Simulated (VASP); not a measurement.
# Y3PO6 (Fm-3m) in VASP: relaxation of cell and atoms with PBE

Aim: the relaxation of cell and atoms of Y3PO6 with PBE.

Program: VASP 6.6.1. These are calculated values, not measurements. Logs are shortened: lines on timing, memory, paths and dates and some standing lists are left out, and cuts for length are marked.

## 1. The cell of the first run

It takes space group Fm-3m (No. 225, cubic). Conventional cell: a = 7.811 Å, b = 7.811 Å, c = 7.811 Å, α = 90.00°, β = 90.00°, γ = 90.00°. Within 3.7 Å of Y (site symmetry -43m) lie 12 O at 2.77 Å and 4 Y at 3.38 Å and 4 P at 3.38 Å. Y (site symmetry m-3m) has 6 O at 2.19 Å within 2.9 Å. P (site symmetry m-3m) has 6 O at 1.72 Å within 2.3 Å. O (site symmetry 4mm) has 1 P at 1.72 Å and 1 Y at 2.19 Å within 2.3 Å.

The cell was generated, and may not be a known phase.

## 2. Relaxation of cell and atoms, PBE

File INCAR:

```
SYSTEM = Y3PO6
ALGO = Normal
EDIFF = 1E-6
EDIFFG = -0.01
ENCUT = 600
GGA = PE
IBRION = 2
ISIF = 3
ISMEAR = 0
LASPH = .TRUE.
LCHARG = .FALSE.
LREAL = .FALSE.
LWAVE = .FALSE.
NELM = 60
NSW = 100
PREC = Accurate
SIGMA = 0.1
```

File KPOINTS:

```
k-points
0
G
  8 8 8
  0 0 0
```

File POSCAR:

```
Y3PO6
1.0
    0.0000000000      3.9055011536      3.9055011536
    3.9055011536      0.0000000000      3.9055011536
    3.9055011536      3.9055011536      0.0000000000
Y P O
3 1 6
Direct
    0.2500000000      0.2500000000      0.2500000000
    0.7500000000      0.7500000000      0.7500000000
    0.5000000000      0.5000000000      0.5000000000
    0.0000000000      0.0000000000      0.0000000000
    0.7801848745      0.2198151255      0.2198151255
    0.2198151255      0.7801848745      0.7801848745
    0.2198151255      0.7801848745      0.2198151255
    0.7801848745      0.2198151255      0.7801848745
    0.2198151255      0.2198151255      0.7801848745
    0.7801848745      0.7801848745      0.2198151255
```

Potentials or basis: VASP PAW PBE potentials, release 64 (Y_sv, P, O).

Launch:

```bash
> cat potpaw_PBE.64/Y_sv/POTCAR potpaw_PBE.64/P/POTCAR potpaw_PBE.64/O/POTCAR > POTCAR
> mpirun -np 1 vasp_std > vasp.out
```

OUTCAR:

```text
SYSTEM = Y3PO6
   EDIFF = 1E-6
   EDIFFG = -0.01
   ENCUT = 600
   GGA = PE
   IBRION = 2
   ISIF = 3
   ISMEAR = 0
   LASPH = .TRUE.
   LREAL = .FALSE.
   NELM = 60
   NSW = 100
   PREC = Accurate

 ion  position               nearest neighbor table
   1  0.250  0.250  0.250-   8 2.77  10 2.77   6 2.77  10 2.77   6 2.77   8 2.77   5 2.77   7 2.77
                             9 2.77   7 2.77   5 2.77   9 2.77   4 3.38   3 3.38   4 3.38   4 3.38
   2  0.750  0.750  0.750-   6 2.77   8 2.77  10 2.77   5 2.77   7 2.77   5 2.77   9 2.77   7 2.77
                             9 2.77   6 2.77   8 2.77  10 2.77   3 3.38   4 3.38   3 3.38   3 3.38
   3  0.500  0.500  0.500-   5 2.19   6 2.19   7 2.19   8 2.19   9 2.19  10 2.19   1 3.38   2 3.38
                             1 3.38   1 3.38   1 3.38   2 3.38   2 3.38   2 3.38
   4  0.000  0.000  0.000-   5 1.72   6 1.72   7 1.72   8 1.72   9 1.72  10 1.72   1 3.38   2 3.38
                             2 3.38   2 3.38   2 3.38   1 3.38   1 3.38   1 3.38
   5  0.780  0.220  0.220-   4 1.72   3 2.19   1 2.77   2 2.77   2 2.77   1 2.77
   6  0.220  0.780  0.780-   4 1.72   3 2.19   2 2.77   1 2.77   1 2.77   2 2.77
   7  0.220  0.780  0.220-   4 1.72   3 2.19   1 2.77   2 2.77   2 2.77   1 2.77
   8  0.780  0.220  0.780-   4 1.72   3 2.19   2 2.77   1 2.77   1 2.77   2 2.77
   9  0.220  0.220  0.780-   4 1.72   3 2.19   1 2.77   2 2.77   2 2.77   1 2.77
  10  0.780  0.780  0.220-   4 1.72   3 2.19   2 2.77   1 2.77   1 2.77   2 2.77

  LATTYP: Found a face centered cubic cell.
 ALAT       =     7.8110023072

  Lattice vectors:

 A1 = (   0.0000000000,   3.9055011536,   3.9055011536)
 A2 = (   3.9055011536,   0.0000000000,   3.9055011536)
 A3 = (   3.9055011536,   3.9055011536,   0.0000000000)

Analysis of symmetry for initial positions (statically):
=====================================================================
 Subroutine PRICEL returns:
 Original cell was already a primitive cell.

 Routine SETGRP: Setting up the symmetry group for a
 face centered cubic supercell.

 Subroutine GETGRP returns: Found 48 space group operations
 (whereof 48 operations were pure point group operations)
 out of a pool of 48 trial point group operations.

The static configuration has the point symmetry O_h .

Analysis of symmetry for dynamics (positions and initial velocities):
=====================================================================
 Subroutine PRICEL returns:
 Original cell was already a primitive cell.

 Routine SETGRP: Setting up the symmetry group for a
 face centered cubic supercell.

 Subroutine GETGRP returns: Found 48 space group operations
 (whereof 48 operations were pure point group operations)
 out of a pool of 48 trial point group operations.

The dynamic configuration has the point symmetry O_h .

 Subroutine INISYM returns: Found 48 space group operations
 (whereof 48 operations are pure point group operations),
 and found     1 'primitive' translations

----------------------------------------------------------------------------------------

                                     Primitive cell

  volume of cell :     119.1407

  direct lattice vectors                    reciprocal lattice vectors
     0.000000000  3.905501154  3.905501154    -0.128024543  0.128024543  0.128024543
     3.905501154  0.000000000  3.905501154     0.128024543 -0.128024543  0.128024543
     3.905501154  3.905501154  0.000000000     0.128024543  0.128024543 -0.128024543

  length of vectors
     5.523212699  5.523212699  5.523212699     0.221745013  0.221745013  0.221745013

  position of ions in fractional coordinates (direct lattice)
     0.250000000  0.250000000  0.250000000
     0.750000000  0.750000000  0.750000000
     0.500000000  0.500000000  0.500000000
     0.000000000  0.000000000  0.000000000
     0.780184875  0.219815125  0.219815125
     0.219815125  0.780184875  0.780184875
     0.219815125  0.780184875  0.219815125
     0.780184875  0.219815125  0.780184875
     0.219815125  0.219815125  0.780184875
     0.780184875  0.780184875  0.219815125

  ion indices of the primitive-cell ions
   primitive index   ion index
                 1           1
                 2           2
                 3           3
                 4           4
                 5           5
                 6           6
                 7           7
                 8           8
                 9           9
                10          10

----------------------------------------------------------------------------------------

 KPOINTS: k-points

Automatic generation of k-mesh.
 Grid dimensions read from file:
 generate k-points for:    8    8    8

 Generating k-lattice:

  Cartesian coordinates                     Fractional coordinates (reciprocal lattice)
    -0.016003068  0.016003068  0.016003068     0.125000000  0.000000000  0.000000000
     0.016003068 -0.016003068  0.016003068     0.000000000  0.125000000  0.000000000
     0.016003068  0.016003068 -0.016003068     0.000000000  0.000000000  0.125000000

  Length of vectors
     0.027718127  0.027718127  0.027718127

  Shift w.r.t. Gamma in fractional coordinates (k-lattice)
     0.000000000  0.000000000  0.000000000

 Subroutine IBZKPT returns following result:
 ===========================================

 Found     29 irreducible k-points:

 Following reciprocal coordinates:
            Coordinates               Weight
  0.000000  0.000000  0.000000      1.000000
  0.125000  0.000000  0.000000      8.000000
  0.250000  0.000000  0.000000      8.000000
  0.375000  0.000000  0.000000      8.000000
  0.500000  0.000000  0.000000      4.000000
  0.125000  0.125000  0.000000      6.000000
[... 16 lines left out ...]
  0.500000  0.250000  0.125000     48.000000
 -0.375000  0.250000  0.125000     24.000000
 [... further k-points ...]
   k-points           NKPTS =     29   k-points in BZ     NKDIM =     29   number of bands    NBANDS=     44
   number of dos      NEDOS =    301   number of ions     NIONS =     10
   total plane-waves  NPLWV = 110592
   dimension x,y,z NGX =    48 NGY =   48 NGZ =   48
   dimension x,y,z NGXF=    96 NGYF=   96 NGZF=   96
   ions per type =               3   1   6
   NGX,Y,Z   is equivalent  to a cutoff of  14.45, 14.45, 14.45 a.u.
   NGXF,Y,Z  is equivalent  to a cutoff of  28.90, 28.90, 28.90 a.u.
 SYSTEM =  Y3PO6
   PREC   = accura    normal or accurate (medium, high low for compatibility)
   ISTART =      0    job   : 0-new  1-cont  2-samecut
   ICHARG =      2    charge: 1-file 2-atom 10-const
   ISPIN  =      1    spin polarized calculation?
   LNONCOLLINEAR =      F non collinear calculations
   LSORBIT =      F    spin-orbit coupling
   LASPH  =      T    aspherical Exc in radial PAW
   ENCUT  =  600.0 eV  44.10 Ry    6.64 a.u.  11.03 11.03 11.03*2*pi/ulx,y,z
   NELM   =     60;   NELMIN=  2; NELMDL= -5     # of ELM steps
   EDIFF  = 0.1E-05   stopping-criterion for ELM
   LREAL  =      F    real-space projection
   EDIFFG = -.1E-01   stopping-criterion for IOM
   NSW    =    100    number of steps for IOM
   IBRION =      2    ionic relax: 0-MD 1-quasi-New 2-CG
   NFREE  =      1    steps in history (QN), initial steepest desc. (CG)
   ISIF   =      3    stress and relaxation
   ISYM   =      2    0-nonsym 1-usesym 2-fastsym
   POTIM  = 0.5000    time-step for ionic-motion
   TEBEG  =    0.0;   TEEND  =   0.0 temperature during run
   PSTRESS=    0.0 pullay stress
   NELECT =      74.0000    total number of electrons
   NUPDOWN=      -1.0000    fix difference up-down
   EMIN   =  10.00;   EMAX   =-10.00  energy-range for DOS
   EFERMI =   0.00;   METHOD = LEGACY
   ISMEAR =     0;   SIGMA  =   0.10  broadening in eV -4-tet -1-fermi 0-gaus
   EFERMI_NEDOS =   21; number of points for ismear=-14 and -15
   IALGO  =     38    algorithm
   IMIX   =      4    mixing-type and parameters
     AMIX     =   0.40;   BMIX     =  1.00
     AMIX_MAG =   1.60;   BMIX_MAG =  1.00
  volume/ion in A,a.u.               =      11.91        80.40
  Fermi-wavevector in a.u.,A,eV,Ry     =   1.396793  2.639556 26.545374  1.951030
  Thomas-Fermi vector in A             =   2.520112
   LORBIT       =      0    0 simple, 1 ext, 2 COOP (PROOUT), +10 PAW based schemes
   GGA     = PE    functional components
   LHFCALC =     F    Hartree Fock is set to
   AEXX    =    0.0000 exact exchange contribution
   IVDW    =     0    specifies the selected vdW correction
   LEPSILON=     F    determine dielectric tensor
   LRPA    =     F    only Hartree local field effects (RPA)
 conjugate gradient relaxation of ions
 non-spin polarized calculation
 Gauss-broadening in eV      SIGMA  =   0.10
  energy-cutoff  :      600.00
  volume of cell :      119.14
 maximum number of plane-waves:      3996
 NGX is ok and might be reduce to    48

--------------------------------------- Ionic step        1  -------------------------------------------

 number of electron      74.0000007 magnetization

 Free energy of the ion-electron system (eV)
  ---------------------------------------------------
  ext. energy  EPLUGINS =         0.00000000
  ---------------------------------------------------
  free energy    TOTEN  =       -78.10691894 eV

  energy without entropy =      -78.08409065  energy(sigma->0) =      -78.09550480

------------------------ aborting loop because EDIFF is reached ----------------------------------------

  FORCE on cell =-STRESS in cart. coord.  units (eV):
  Direction    XX          YY          ZZ          XY          YZ          ZX
  --------------------------------------------------------------------------------------
  -------------------------------------------------------------------------------------
  Total       -0.2156954     -0.2156954     -0.2156954     -0.0000000     -0.0000000     -0.0000000
  in kB       -2.9006216     -2.9006216     -2.9006216     -0.0000000     -0.0000000     -0.0000000
  external PRESSURE =      -2.9006216 kB  Pullay stress =       0.0000000 kB
[... 73 lines left out ...]
  energy  without entropy=      -78.0841116639  energy(sigma->0) =      -78.09557672

--------------------------------------- Ionic step        3  -------------------------------------------

 number of electron      74.0000007 magnetization

 Free energy of the ion-electron system (eV)
  ---------------------------------------------------
  ext. energy  EPLUGINS =         0.00000000
  ---------------------------------------------------
  free energy    TOTEN  =       -78.10713179 eV

  energy without entropy =      -78.08424208  energy(sigma->0) =      -78.09568694

 E-fermi :   8.7924     XC(G=0): -11.4305

 val. band max:        8.7833768013   @ k =   0.2500   0.1250   0.0000
 cond. band min:       8.8046454380   @ k =   0.3750   0.2500   0.1250
 fundamental gap:      0.0212686368
 Fermi energy:         8.7923870767

 k-point     1 :       0.0000    0.0000    0.0000
  band No.  band energies     occupation
      1     -36.4390      2.00000
      2     -36.4101      2.00000
      3     -35.2981      2.00000
      4     -16.5062      2.00000
      5     -16.5062      2.00000
      6     -16.5062      2.00000
[... 1117 lines left out ...]
     43       9.9826      0.00000
     44      10.1911      0.00000

 [... further k-points ...]

------------------------ aborting loop because EDIFF is reached ----------------------------------------

  FORCE on cell =-STRESS in cart. coord.  units (eV):
  Direction    XX          YY          ZZ          XY          YZ          ZX
  --------------------------------------------------------------------------------------
  -------------------------------------------------------------------------------------
  Total        0.0024765      0.0024765      0.0024765      0.0000000      0.0000000     -0.0000000
  in kB        0.0333660      0.0333660      0.0333660      0.0000000      0.0000000     -0.0000000
  external PRESSURE =       0.0333660 kB  Pullay stress =       0.0000000 kB
[... 25 lines left out ...]
  FREE ENERGIE OF THE ION-ELECTRON SYSTEM (eV)
  ---------------------------------------------------
  free  energy   TOTEN  =       -78.1071317949 eV

  energy  without entropy=      -78.0842420787  energy(sigma->0) =      -78.09568694

 reached required accuracy - stopping structural energy minimisation
```

It took 8.8 min on 1 thread of Intel Xeon Platinum 8488C (Sapphire Rapids), shared host; peak memory 0.44 GiB.

Results:

```yaml
Free_energy: -78.1071 eV
Relaxed_volume: 11.89 Å³/atom
Relaxed_cell: a = 5.520 Å, b = 5.520 Å, c = 5.520 Å, α = 60.00°, β = 60.00°, γ = 60.00°
Space_group_after_relaxing_to_0.1_Å: Fm-3m (No. 225)
Energy_gained_by_relaxing: 0.0 meV/atom
Ionic_steps: 3
Pressure_after_relaxing: 0.0 GPa
Largest_force_after_relaxing: 0.008 eV/Å
Band_gap_on_the_k_mesh: zero (bands 37 and 38 overlap by 1.76 eV)
```

Forces in eV/Å, atoms in the order of the input:
```
Y    0.000  0.000  0.000
Y    0.000  0.000  0.000
Y    0.000  0.000  0.000
P    0.000  0.000  0.000
O    0.008  0.000  0.000
O   -0.008  0.000  0.000
O    0.000  0.008  0.000
O    0.000 -0.008  0.000
O    0.000  0.000  0.008
O    0.000  0.000 -0.008
```

The path:
```
step  energy change (eV)  largest force (eV/Å)  pressure (GPa)  volume (Å³)
   1              0.0000                0.0076           -0.29       119.14
   2             -0.0001                0.0073            0.20       118.77
   3             -0.0002                0.0077            0.00       118.92
```

Final structure:
```
CELL_PARAMETERS angstrom
0.00000 3.90304 3.90304
3.90304 0.00000 3.90304
3.90304 3.90304 0.00000
ATOMIC_POSITIONS crystal
Y 0.25000 0.25000 0.25000
Y 0.75000 0.75000 0.75000
Y 0.50000 0.50000 0.50000
P 0.00000 0.00000 0.00000
O 0.78016 0.21984 0.21984
O 0.21984 0.78016 0.78016
O 0.21984 0.78016 0.21984
O 0.78016 0.21984 0.78016
O 0.21984 0.21984 0.78016
O 0.78016 0.78016 0.21984
```

The gap in the log of VASP goes by the Fermi energy; the results here count the filled bands.